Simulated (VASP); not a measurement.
# Zr (P6_3/mmc) in VASP: further runs

The runs below take Zr through single point, with PBEsol.

Everything below comes from runs of VASP 6.6.1. Logs are shortened: lines on timing, memory, paths and dates and some standing lists are left out, and cuts for length are marked.

### 1 The cell of the first run

It takes space group P6_3/mmc (No. 194, hexagonal). Conventional cell: a = 3.135 Å, b = 3.135 Å, c = 5.147 Å, α = 90.00°, β = 90.00°, γ = 120.00°. Zr (site symmetry -6m2) has 12 Zr at 3.14 to 3.15 Å within 4.1 Å.

### 2 Single point, PBEsol (equal xx and yy strain of -3 %)

Contents of INCAR:

```
ALGO = Normal
EDIFF = 1E-6
ENCUT = 500
GGA = PS
GGA_COMPAT = False
ISIF = 2
ISMEAR = -1
LASPH = True
LCHARG = False
LREAL = False
LWAVE = False
NBANDS = 19
NELM = 120
PREC = Accurate
SIGMA = 0.08
```

Contents of KPOINTS:

```
k-points
0
Gamma
  13 13 7
```

Contents of POSCAR:

```
Zr
1.0
    3.1350382758      0.0000000000      0.0000000000
   -1.5675191379      2.7150227886      0.0000000000
    0.0000000000      0.0000000000      5.1470000000
Zr
2
Direct
    0.3333333333      0.6666666667      0.2500000000
    0.6666666667      0.3333333333      0.7500000000
```

Potentials or basis: VASP PAW PBE potentials, release 64 (Zr_sv).

On the command line:

```console
cat potpaw_PBE.64/Zr_sv/POTCAR > POTCAR
mpirun -np 1 vasp_std > vasp.out
```

OUTCAR:

```text
EDIFF = 1E-6
   ENCUT = 500
   GGA = PS
   ISIF = 2
   ISMEAR = -1
   LASPH = True
   LREAL = False
   NELM = 120
   PREC = Accurate

 ion  position               nearest neighbor table
   1  0.333  0.667  0.250-   2 3.15   2 3.15   2 3.15   2 3.15   2 3.15   2 3.15
   2  0.667  0.333  0.750-   1 3.15   1 3.15   1 3.15   1 3.15   1 3.15   1 3.15

  LATTYP: Found a hexagonal cell.
 ALAT       =     3.1350382758
 C/A-ratio  =     1.6417662393

  Lattice vectors:

 A1 = (   3.1350382758,   0.0000000000,   0.0000000000)
 A2 = (  -1.5675191379,   2.7150227886,   0.0000000000)
 A3 = (   0.0000000000,   0.0000000000,   5.1470000000)

Analysis of symmetry for initial positions (statically):
=====================================================================
 Subroutine PRICEL returns:
 Original cell was already a primitive cell.

 Routine SETGRP: Setting up the symmetry group for a
 hexagonal supercell.

 Subroutine GETGRP returns: Found 24 space group operations
 (whereof 12 operations were pure point group operations)
 out of a pool of 24 trial point group operations.

The static configuration has the point symmetry D_3d.
 The point group associated with its full space group is D_6h.

Analysis of symmetry for dynamics (positions and initial velocities):
=====================================================================
 Subroutine PRICEL returns:
 Original cell was already a primitive cell.

 Routine SETGRP: Setting up the symmetry group for a
 hexagonal supercell.

 Subroutine GETGRP returns: Found 24 space group operations
 (whereof 12 operations were pure point group operations)
 out of a pool of 24 trial point group operations.

The dynamic configuration has the point symmetry D_3d.
 The point group associated with its full space group is D_6h.

 Subroutine INISYM returns: Found 24 space group operations
 (whereof 12 operations are pure point group operations),
 and found     1 'primitive' translations

----------------------------------------------------------------------------------------

                                     Primitive cell

  volume of cell :      43.8097

  direct lattice vectors                    reciprocal lattice vectors
     3.135038276  0.000000000  0.000000000     0.318975372  0.184160517  0.000000000
[... 76 lines left out ...]
 SYSTEM =  unknown system
   PREC   = accura    normal or accurate (medium, high low for compatibility)
   ISTART =      0    job   : 0-new  1-cont  2-samecut
   ICHARG =      2    charge: 1-file 2-atom 10-const
   ISPIN  =      1    spin polarized calculation?
   LNONCOLLINEAR =      F non collinear calculations
   LSORBIT =      F    spin-orbit coupling
   LASPH  =      T    aspherical Exc in radial PAW
   ENCUT  =  500.0 eV  36.75 Ry    6.06 a.u.   5.72  5.72  9.38*2*pi/ulx,y,z
   NELM   =    120;   NELMIN=  2; NELMDL= -5     # of ELM steps
   EDIFF  = 0.1E-05   stopping-criterion for ELM
   LREAL  =      F    real-space projection
   EDIFFG = 0.1E-04   stopping-criterion for IOM
   NSW    =      0    number of steps for IOM
   IBRION =     -1    ionic relax: 0-MD 1-quasi-New 2-CG
   NFREE  =      0    steps in history (QN), initial steepest desc. (CG)
   ISIF   =      2    stress and relaxation
   ISYM   =      2    0-nonsym 1-usesym 2-fastsym
   POTIM  = 0.5000    time-step for ionic-motion
   TEBEG  =    0.0;   TEEND  =   0.0 temperature during run
   PSTRESS=    0.0 pullay stress
   NELECT =      24.0000    total number of electrons
   NUPDOWN=      -1.0000    fix difference up-down
   EMIN   =  10.00;   EMAX   =-10.00  energy-range for DOS
   EFERMI =   0.00;   METHOD = LEGACY
   ISMEAR =    -1;   SIGMA  =   0.08  broadening in eV -4-tet -1-fermi 0-gaus
   EFERMI_NEDOS =   21; number of points for ismear=-14 and -15
   IALGO  =     38    algorithm
   IMIX   =      4    mixing-type and parameters
     AMIX     =   0.40;   BMIX     =  1.00
     AMIX_MAG =   1.60;   BMIX_MAG =  1.00
  volume/ion in A,a.u.               =      21.90       147.82
  Fermi-wavevector in a.u.,A,eV,Ry     =   1.339538  2.531360 24.413783  1.794362
  Thomas-Fermi vector in A             =   2.467922
   LORBIT       =      0    0 simple, 1 ext, 2 COOP (PROOUT), +10 PAW based schemes
   GGA     = PS    functional components
   LHFCALC =     F    Hartree Fock is set to
   AEXX    =    0.0000 exact exchange contribution
   IVDW    =     0    specifies the selected vdW correction
   LEPSILON=     F    determine dielectric tensor
   LRPA    =     F    only Hartree local field effects (RPA)
 non-spin polarized calculation
  energy-cutoff  :      500.00
  volume of cell :       43.81
 maximum number of plane-waves:      1123
 NGX is ok and might be reduce to    24

 number of electron      24.0000000 magnetization

 Free energy of the ion-electron system (eV)
  ---------------------------------------------------
  ext. energy  EPLUGINS =         0.00000000
  ---------------------------------------------------
  free energy    TOTEN  =       -18.17158963 eV

  energy without entropy =      -18.12652453  energy(sigma->0) =      -18.14905708

 E-fermi :   9.5301     XC(G=0): -11.4833

 val. band max:        9.5214059974   @ k =   0.3077   0.2308   0.2857
 cond. band min:       9.5362261519   @ k =   0.3077   0.3077   0.4286
 fundamental gap:      0.0148201545
 Fermi energy:         9.5301042659

 k-point     1 :       0.0000    0.0000    0.0000
  band No.  band energies     occupation
      1     -39.0542      2.00000
      2     -38.8752      2.00000
      3     -17.6860      2.00000
      4     -16.6264      2.00000
      5     -16.6264      2.00000
      6     -16.5237      2.00000
[... 505 lines left out ...]
      6     -16.6799      2.00000
[... 11 lines left out ...]
     18      11.9748      0.00000
     19      14.6503      0.00000

 [... further k-points ...]
[... 5 lines left out ...]
  --------------------------------------------------------------------------------------
  -------------------------------------------------------------------------------------
  Total        0.8271444      0.8271444      0.4302410      0.0000000      0.0000000     -0.0000000
  in kB       30.2497238     30.2497238     15.7344605      0.0000000      0.0000000     -0.0000000
  external PRESSURE =      25.4113027 kB  Pullay stress =       0.0000000 kB

 VOLUME and BASIS-vectors are now :
 -----------------------------------------------------------------------------
  energy-cutoff  :      500.00
  volume of cell :       43.81
      direct lattice vectors                 reciprocal lattice vectors
     3.135038276  0.000000000  0.000000000     0.318975372  0.184160517  0.000000000
    -1.567519138  2.715022789  0.000000000     0.000000000  0.368321034  0.000000000
     0.000000000  0.000000000  5.147000000     0.000000000  0.000000000  0.194287935

 POSITION                                       TOTAL-FORCE (eV/Angst)
 -----------------------------------------------------------------------------------
     -0.00000      1.81002      1.28675         0.000000      0.000000      0.000000
      1.56752      0.90501      3.86025        -0.000000     -0.000000      0.000000
 -----------------------------------------------------------------------------------
    total drift:                               -0.000000      0.000000     -0.000000

  FREE ENERGIE OF THE ION-ELECTRON SYSTEM (eV)
  ---------------------------------------------------
  free  energy   TOTEN  =       -18.1715896283 eV

  energy  without entropy=      -18.1265245292  energy(sigma->0) =      -18.14905708
```

OSZICAR:

```text
N       E                     dE             d eps       ncg     rms          rms(c)
DAV:   1     0.206364720146E+03    0.20636E+03   -0.12995E+04  3208   0.122E+03
DAV:   2    -0.298470901699E+01   -0.20935E+03   -0.20525E+03  3681   0.363E+02
DAV:   3    -0.185338967739E+02   -0.15549E+02   -0.15420E+02  5741   0.702E+01
DAV:   4    -0.188995610756E+02   -0.36566E+00   -0.36533E+00  3736   0.113E+01
DAV:   5    -0.189105235660E+02   -0.10962E-01   -0.10959E-01  4758   0.138E+00    0.169E+01
DAV:   6    -0.182889693685E+02    0.62155E+00   -0.91924E-01  3491   0.728E+00    0.690E+00
DAV:   7    -0.181666794242E+02    0.12229E+00   -0.61260E-01  4614   0.513E+00    0.115E+00
DAV:   8    -0.181714485817E+02   -0.47692E-02   -0.36515E-02  4168   0.155E+00    0.227E-01
DAV:   9    -0.181716093133E+02   -0.16073E-03   -0.11438E-03  4302   0.295E-01    0.263E-02
DAV:  10    -0.181715869366E+02    0.22377E-04   -0.38744E-05  4540   0.396E-02    0.216E-02
DAV:  11    -0.181715897472E+02   -0.28106E-05   -0.77105E-06  3546   0.301E-02    0.188E-03
DAV:  12    -0.181715896283E+02    0.11895E-06   -0.22176E-07  2010   0.331E-03
   1 F= -.18171590E+02 E0= -.18149057E+02  d E =-.450651E-01
```

It took 40 s on 1 thread of Intel Xeon 8481C, shared host; peak memory 0.19 GiB.

Results:

```
Free energy            : -18.1716 eV
Pressure               : 2.5 GPa
Band gap on the k mesh : zero (bands 12 and 13 overlap by 1.10 eV)
```

Caveat: the cell differs from its parent crystal (equal xx and yy strain of -3 %); the PAW data sets were made with another functional, which shifts forces and pressure a little.

### 3 Single point, PBEsol (equal xx and yy strain of -2 %)

Contents of INCAR:

```
PREC = Accurate
ENCUT = 500
EDIFF = 1E-6
ISMEAR = -1
SIGMA = 0.08
LREAL = F
LASPH = T
NELM = 120
ALGO = Normal
ISIF = 2
LWAVE = F
LCHARG = T
GGA = PS
LELF = T
LVHAR = T
NBANDS = 19
GGA_COMPAT = F
```

Contents of KPOINTS:

```
Automatic mesh
0
Gamma
  13 13 7
```

Contents of POSCAR:

```
Zr
1.0
    3.1673582580      0.0000000000      0.0000000000
   -1.5836791290      2.7430127143      0.0000000000
    0.0000000000      0.0000000000      5.1470000000
Zr
2
Direct
    0.3333333333      0.6666666667      0.2500000000
    0.6666666667      0.3333333333      0.7500000000
```

Potentials or basis: VASP PAW PBE potentials, release 64 (Zr_sv).

On the command line:

```console
cat potpaw_PBE.64/Zr_sv/POTCAR > POTCAR
mpirun -np 1 vasp_std > vasp.out
```

It took 38 s on 1 thread of Intel Xeon (Emerald Rapids), shared host; peak memory 0.19 GiB.

It converged, with:

* Free energy: -18.1825 eV
* Pressure: 0.5 GPa
* Band gap on the k mesh: zero (bands 12 and 13 overlap by 1.10 eV)

Stress tensor (GPa, compression positive):
```
 0.76  0.00  0.00
 0.00  0.76  0.00
 0.00  0.00 -0.02
```

Levels at points of the mesh, in eV from the Fermi level:
| k point | band 9 | band 10 | band 11 | band 12 | band 13 | band 14 | band 15 | band 16 |
| --- | --- | --- | --- | --- | --- | --- | --- | --- |
| (0.00, 0.00, 0.00) | -5.72 | -3.14 | 0.87 | 0.92 | 0.92 | 1.20 | 1.61 | 1.61 |

Caveat: the cell differs from its parent crystal (equal xx and yy strain of -2 %); the PAW data sets were made with another functional, which shifts forces and pressure a little.
